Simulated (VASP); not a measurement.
# Sc2AlN3 (I4/mmm) in VASP: a series of runs, part 2 of 2

VASP 6.6.1.

**5. Single point, PBE**

INCAR

```
ALGO = Normal ; EDIFF = 1E-7
ENCUT = 520 ; GGA = PE
ISIF = 2 ; ISMEAR = 0
LASPH = True ; LCHARG = False
LREAL = False ; LWAVE = False
NBANDS = 29 ; NELM = 60
PREC = Accurate ; SIGMA = 0.1
```

KPOINTS

```
Automatic mesh
0
Gamma
  12 12 12
  0.5 0.5 0.5
```

POSCAR

```
Sc2AlN3
1.0
   -2.1104798874      2.1104798874      4.2343740415
    2.1104798874     -2.1104798874      4.2343740415
    2.1104798874      2.1104798874     -4.2343740415
Sc Al N
2 1 3
Direct
    0.7500000000      0.2500000000      0.5000000000
    0.2500000000      0.7500000000      0.5000000000
    0.5000000000      0.5000000000      0.0000000000
    0.5000000000      0.0000000000      0.5000000000
    0.0000000000      0.5000000000      0.5000000000
    0.0000000000      0.0000000000      0.0000000000
```

Potentials or basis: VASP PAW PBE potentials, release 64 (Sc_sv, Al, N).

Launch:

```console
$ cat potpaw_PBE.64/Sc_sv/POTCAR potpaw_PBE.64/Al/POTCAR potpaw_PBE.64/N/POTCAR > POTCAR
$ mpirun -np 1 vasp_std > vasp.out
```

OUTCAR:

```text
EDIFF = 1E-7
   ENCUT = 520
   GGA = PE
   ISIF = 2
   ISMEAR = 0
   LASPH = True
   LREAL = False
   NELM = 60
   PREC = Accurate

 ion  position               nearest neighbor table
   1  0.750  0.250  0.500-   4 2.12   5 2.12   2 2.98   2 2.98   2 2.98   2 2.98   3 2.99   3 2.99
                             3 2.99   3 2.99
   2  0.250  0.750  0.500-   4 2.12   5 2.12   1 2.98   1 2.98   1 2.98   1 2.98   3 2.99   3 2.99
                             3 2.99   3 2.99
[... 980 lines left out ...]
  -------------------------------------------------------------------------------------
  Total       -0.0384787     -0.0384787      0.4692943      0.0000000      0.0000000      0.0000000
  in kB       -0.8171828     -0.8171828      9.9665351      0.0000000      0.0000000      0.0000000
  external PRESSURE =       2.7773898 kB  Pullay stress =       0.0000000 kB

 VOLUME and BASIS-vectors are now :
 -----------------------------------------------------------------------------
  energy-cutoff  :      520.00
  volume of cell :       75.44
      direct lattice vectors                 reciprocal lattice vectors
    -2.110479887  2.110479887  4.234374041     0.000000000  0.236912942  0.118081208
     2.110479887 -2.110479887  4.234374041     0.236912942  0.000000000  0.118081208
     2.110479887  2.110479887 -4.234374041     0.236912942  0.236912942  0.000000000

 POSITION                                       TOTAL-FORCE (eV/Angst)
 -----------------------------------------------------------------------------------
      0.00000      2.11048      2.11719         0.000000      0.000000      0.000000
      2.11048      0.00000      2.11719         0.000000     -0.000000     -0.000000
      0.00000      0.00000      4.23437        -0.000000      0.000000      0.000000
      0.00000      2.11048      0.00000        -0.000000      0.000000      0.000000
      2.11048      0.00000      0.00000        -0.000000      0.000000      0.000000
      0.00000      0.00000      0.00000        -0.000000      0.000000      0.000000
 -----------------------------------------------------------------------------------
    total drift:                                0.000000      0.000000     -0.000000

  FREE ENERGIE OF THE ION-ELECTRON SYSTEM (eV)
  ---------------------------------------------------
  free  energy   TOTEN  =       -39.6095466481 eV

  energy  without entropy=      -39.5873143802  energy(sigma->0) =      -39.59843051
```

OSZICAR:

```text
N       E                     dE             d eps       ncg     rms          rms(c)
DAV:   1     0.538884311303E+03    0.53888E+03   -0.18640E+04  9278   0.144E+03
DAV:   2     0.283729515890E+02   -0.51051E+03   -0.50013E+03  9590   0.505E+02
DAV:   3    -0.425576681842E+02   -0.70931E+02   -0.68252E+02 15565   0.169E+02
DAV:   4    -0.472064057229E+02   -0.46487E+01   -0.45171E+01 15340   0.438E+01
DAV:   5    -0.472981786588E+02   -0.91773E-01   -0.89210E-01 15282   0.629E+00    0.177E+01
DAV:   6    -0.417119882873E+02    0.55862E+01   -0.82407E+01 14575   0.458E+01    0.119E+01
DAV:   7    -0.402097730993E+02    0.15022E+01   -0.21608E+01 15470   0.268E+01    0.724E+00
DAV:   8    -0.397138997936E+02    0.49587E+00   -0.22768E+00 14327   0.793E+00    0.420E+00
DAV:   9    -0.397370065913E+02   -0.23107E-01   -0.17888E+00 14359   0.962E+00    0.260E+00
DAV:  10    -0.396188343922E+02    0.11817E+00   -0.34827E-01 14069   0.440E+00    0.755E-01
DAV:  11    -0.396102327324E+02    0.86017E-02   -0.36313E-02 15524   0.127E+00    0.253E-01
DAV:  12    -0.396095542181E+02    0.67851E-03   -0.56452E-03 15616   0.608E-01    0.752E-02
DAV:  13    -0.396095839697E+02   -0.29752E-04   -0.31255E-04 12994   0.104E-01    0.541E-02
DAV:  14    -0.396095528601E+02    0.31110E-04   -0.32594E-04 14610   0.100E-01    0.203E-02
DAV:  15    -0.396095470224E+02    0.58376E-05   -0.26163E-05 14132   0.245E-02    0.577E-03
DAV:  16    -0.396095466515E+02    0.37095E-06   -0.27182E-06 13370   0.103E-02    0.218E-03
DAV:  17    -0.396095466481E+02    0.33324E-08   -0.44851E-07  9284   0.365E-03
   1 F= -.39609547E+02 E0= -.39598431E+02  d E =-.222323E-01
```

It took 8 min on 1 thread of Intel Xeon Platinum 8488C (Sapphire Rapids), shared host; peak memory 0.46 GiB.

What came out:

```yaml
Free_energy: -39.6095 eV
Pressure: 0.3 GPa
Band_gap_on_the_k_mesh: zero (bands 20 and 21 overlap by 1.31 eV)
```

**6. Single point, PBE**

INCAR

```
ALGO     = Normal         # electronic algorithm
EDIFF    = 1E-7           # SCF threshold, eV
ENCUT    = 520            # plane-wave cutoff, eV
GGA      = PE             # functional
ISIF     = 2              # what is computed and relaxed
ISMEAR   = 0              # smearing method
LASPH    = True           # aspherical terms in the spheres
LCHARG   = False          # write CHGCAR
LREAL    = False          # projectors in reciprocal space
LWAVE    = False          # write WAVECAR
NBANDS   = 29             # bands
NELM     = 60             # most SCF steps
PREC     = Accurate       # precision mode
SIGMA    = 0.1            # smearing width, eV
```

KPOINTS

```
k-points
0
Gamma
  12 12 12
```

POSCAR is that of step 5.

Potentials or basis: VASP PAW PBE potentials, release 64 (Sc_sv, Al, N).

Launch:

```console
$ cat potpaw_PBE.64/Sc_sv/POTCAR potpaw_PBE.64/Al/POTCAR potpaw_PBE.64/N/POTCAR > POTCAR
$ mpirun -np 1 vasp_std > vasp.out
```

It took 8 min on 1 thread of Intel Xeon Platinum 8488C (Sapphire Rapids), shared host; peak memory 0.47 GiB.

It converged, with:

```
Free energy            : -39.6098 eV
Pressure               : 0.3 GPa
Band gap on the k mesh : zero (bands 20 and 21 overlap by 1.31 eV)
```

Stress tensor (GPa, compression positive):
```
-0.09  0.00  0.00
 0.00 -0.09  0.00
 0.00  0.00  1.01
```

Levels at points of the mesh, in eV from the Fermi level:
```
           k point  band 17  band 18  band 19  band 20  band 21  band 22  band 23  band 24
(0.00, 0.00, 0.00)    -3.04    -3.04    -2.71    -0.25     1.02     2.74     2.74     2.89
(0.50, 0.00, 0.00)    -1.94    -1.28    -1.15    -0.80     0.63     1.18     1.36     2.14
(0.50, 0.50, 0.00)    -1.40    -1.37    -1.11    -1.04    -0.81    -0.24     0.36     1.71
(0.50, 0.50, 0.50)    -2.59    -2.32    -1.42    -0.31    -0.10     0.75     0.75     2.10
```

**7. Relaxation of cell and atoms, PBE**

This run uses another cell than the first one, of 15.93 Å³/atom.

INCAR

```
SYSTEM = Sc2AlN3
PREC = Accurate
ENCUT = 600
EDIFF = 1E-6
ISMEAR = 0
SIGMA = 0.1
LREAL = .False.
LASPH = .True.
NELM = 100
ALGO = Normal
ISIF = 3
LWAVE = .False.
LCHARG = .False.
GGA = PE
IBRION = 2
NSW = 90
EDIFFG = -0.04
```

KPOINTS

```
regular mesh
0
Gamma
  6 6 6
  0 0 0
```

POSCAR, as its differences from that of step 6:

```diff
@@ -2,5 +2,5 @@
 1.0
-   -2.1104798874      2.1104798874      4.2343740415
-    2.1104798874     -2.1104798874      4.2343740415
-    2.1104798874      2.1104798874     -4.2343740415
+   -2.5235715600      2.5235715600      3.7532666100
+    2.5235715600     -2.5235715600      3.7532666100
+    2.5235715600      2.5235715600     -3.7532666100
 Sc Al N
```

Launch:

```console
$ cat potpaw_PBE.64/Sc_sv/POTCAR potpaw_PBE.64/Al/POTCAR potpaw_PBE.64/N/POTCAR > POTCAR
$ mpirun -np 1 vasp_std > vasp.out
```

Run time: 9.7 min. Hardware: 1 thread of Intel Xeon Platinum 8488C (Sapphire Rapids), shared host; peak memory 0.33 GiB.

The run converged. Its results:

- Free energy: -39.6914 eV
- Relaxed volume: 12.58 Å³/atom
- Relaxed cell: a = 5.181 Å, b = 5.181 Å, c = 5.181 Å, α = 131.89°, β = 131.89°, γ = 70.40°
- Space group after relaxing (to 0.1 Å): I4/mmm (No. 139)
- Energy gained by relaxing: 545.1 meV/atom
- Ionic steps: 8
- Pressure after relaxing: 0.1 GPa
- Band gap on the k mesh: zero (bands 20 and 21 overlap by 1.24 eV)

Stress tensor (GPa, compression positive):
```
 0.19  0.00  0.00
 0.00  0.19  0.00
 0.00  0.00 -0.05
```

Step by step:
```
step  energy change (eV)  largest force (eV/Å)  pressure (GPa)  volume (Å³)
   1              0.0000                0.0000            6.83        95.61
   2             -1.0666                0.0000          -21.00       103.11
   3             -1.5745                0.0000          -14.02       100.43
   4             -2.9594                0.0000          -10.26        84.59
   5             -3.2059                0.0000           -5.21        78.19
   6             -3.2121                0.0000           -3.86        76.98
   7             -3.2290                0.0000            3.95        74.33
   8             -3.2706                0.0000            0.11        75.51
```

Final structure:
```xyz
6
Lattice="-2.1117 2.1117 4.2333 2.1117 -2.1117 4.2333 2.1117 2.1117 -4.2333" Properties=species:S:1:pos:R:3 pbc="T T T"
Sc    0.0000    2.1117    2.1167
Sc    2.1117    0.0000    2.1167
Al    0.0000    0.0000    4.2333
N     2.1117    0.0000    4.2333
N     2.1117    0.0000    0.0000
N     2.1117   -2.1117    4.2333
```

Levels at points of the mesh, in eV from the Fermi level:
```tsv
k point	band 18	band 19	band 20	band 21	band 22	band 23
(0.00, 0.00, 0.00)	-2.97	-2.70	-0.25	1.07	2.77	2.77
(0.50, 0.00, 0.00)	-1.22	-1.14	-0.70	0.67	1.17	1.36
(0.50, 0.50, 0.00)	-1.31	-1.04	-0.96	-0.70	-0.24	0.41
(0.50, 0.50, 0.50)	-2.31	-1.37	-0.25	-0.10	0.76	0.76
```

Caveat: the volume moved by over 15 % at a fixed basis, so the end points are rough.

**8. Summary**

| task | cell | k mesh | cutoff (eV) | gap on the mesh (eV) | pressure (GPa) |
| --- | --- | --- | --- | --- | --- |
| single point | a = 5.175 Å, angles 131.8, 131.8, 70.6°, 6 atoms | 6 × 6 × 6 | 520 | none | 0.3 |
| single point | a = 5.179 Å, angles 121.7, 121.7, 87.1°, 6 atoms | 6 × 6 × 6 | 520 | none | 6.9 |
| single point | a = 5.181 Å, angles 131.9, 131.9, 70.4°, 6 atoms | 12 × 12 × 12 | 520 | none | 0.3 |
| single point | a = 5.181 Å, angles 131.9, 131.9, 70.4°, 6 atoms | 12 × 12 × 12, shifted | 520 | none | 0.3 |
| relaxation of cell and atoms | relaxed from a = 5.179 Å, angles 121.7, 121.7, 87.1°, 6 atoms | 6 × 6 × 6 | 600 | none | 0.1 |

Alike in all rows: level PBE; potentials or basis VASP PAW PBE potentials, release 64 (Sc_sv, Al, N); no spin polarisation; smearing gaussian 0.1 eV.

Caveats: the stress differs along the axes, from -12 to 44 GPa (at least some runs); the volume moved by over 15 % at a fixed basis, so the end points are rough (at least some runs).

Total energies depend on the potentials used, so only differences within one code and one set of settings carry meaning.
